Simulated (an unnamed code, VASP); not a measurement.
# AgI in VASP and in the unnamed code

File INCAR:

```
PREC     = Accurate       # precision mode
ENCUT    = 500            # plane-wave cutoff, eV
EDIFF    = 1E-6           # SCF threshold, eV
ISMEAR   = 0              # smearing method
SIGMA    = 0.05           # smearing width, eV
LREAL    = False          # projectors in reciprocal space
LASPH    = True           # aspherical terms in the spheres
NELM     = 120            # most SCF steps
ALGO     = Normal         # electronic algorithm
ISIF     = 2              # what is computed and relaxed
LWAVE    = False          # write WAVECAR
LCHARG   = False          # write CHGCAR
GGA      = PS             # functional
NBANDS   = 16             # bands
GGA_COMPAT= False
```

The input KPOINTS:

```
Automatic mesh
0
Gamma
  8 8 8
```

POSCAR

```
AgI
1.0
    0.0161245580      3.2249115987      3.2249115987
    3.2249115987      0.0161245580      3.2249115987
    3.2410361567      3.2410361567      0.0000000000
Ag I
1 1
Direct
    0.0000000000      0.0000000000      0.0000000000
    0.7500000000      0.7500000000      0.7500000000
```

Input for the unnamed code:

```yaml
crystal:
  lattice:
    - [0.016124558, 3.2249115987, 3.2249115987]
    - [3.2249115987, 0.016124558, 3.2249115987]
    - [3.2410361567, 3.2410361567, 0.0]
  atoms:
    - { symbol: Ag, position: [0.0, 0.0, 0.0] }
    - { symbol: I, position: [0.75, 0.75, 0.75] }
basis:
  ecutwfc: 420
  ecutrho_ratio: 4
kpoints:
  mp_grid: { grid: [8, 8, 8] }
hamiltonian:
  xc: pbesol
scf:
  occupations: { method: gaussian, width: 0.05 }
output:
  forces: true
  stress: true
  eigenvalues: true
```

Change from the starting cell: strain e6 = +0.01, atoms carried along.

Alike in both runs: task single point; functional PBEsol; k mesh 8 × 8 × 8; occupations gaussian, width 0.05 eV; no spin polarisation.

```csv
,VASP,unnamed code
version,VASP 6.6.1,unnamed code
potentials or method,"VASP PAW PBE potentials, release 64 (Ag, I), cutoff 500 eV","scalar-relativistic, plane waves, PAW"
valence electrons in the cell,18,36
```

|  | VASP | unnamed code | unnamed code less VASP |
| --- | --- | --- | --- |
| gap on the k mesh at the Fermi level (eV) | 1.18 | 1.18 | -0.003 |
| least direct gap on the mesh (eV) | 1.18 | 1.18 | -0.003 |
| pressure (GPa) | 0.0 | 0.0 | +0.03 |
| traceless stress, the component that is largest in VASP (GPa) | -0.28 | -0.28 | -0.001 |
| rms of the force components (eV/Å) | 0.025 | 0.025 | +0.0002 |

VASP's potentials were made for PBE, not for PBEsol. Atom by atom the forces differ by 0.000 eV/Å (rms over components). With one functional, cell and mesh, what is left measures potentials, basis and numerics. VASP's potentials hold 18 valence electrons a cell and the unnamed code's 36, so a difference there can come from the potentials and not from the codes.

Spin-orbit coupling is off throughout.

Cost of the runs:

- unnamed code: 4.4 s of wall time on 4 threads (processor not recorded), started by `dft run input.yaml --threads 4 --pin off --max-ram 4096MiB --backend cpu --events-out ev --progress --plain --runs-dir out`.

Each run was timed once on a shared host, so it is rough. A time includes anything else that the run computed. The unnamed code was a development build.
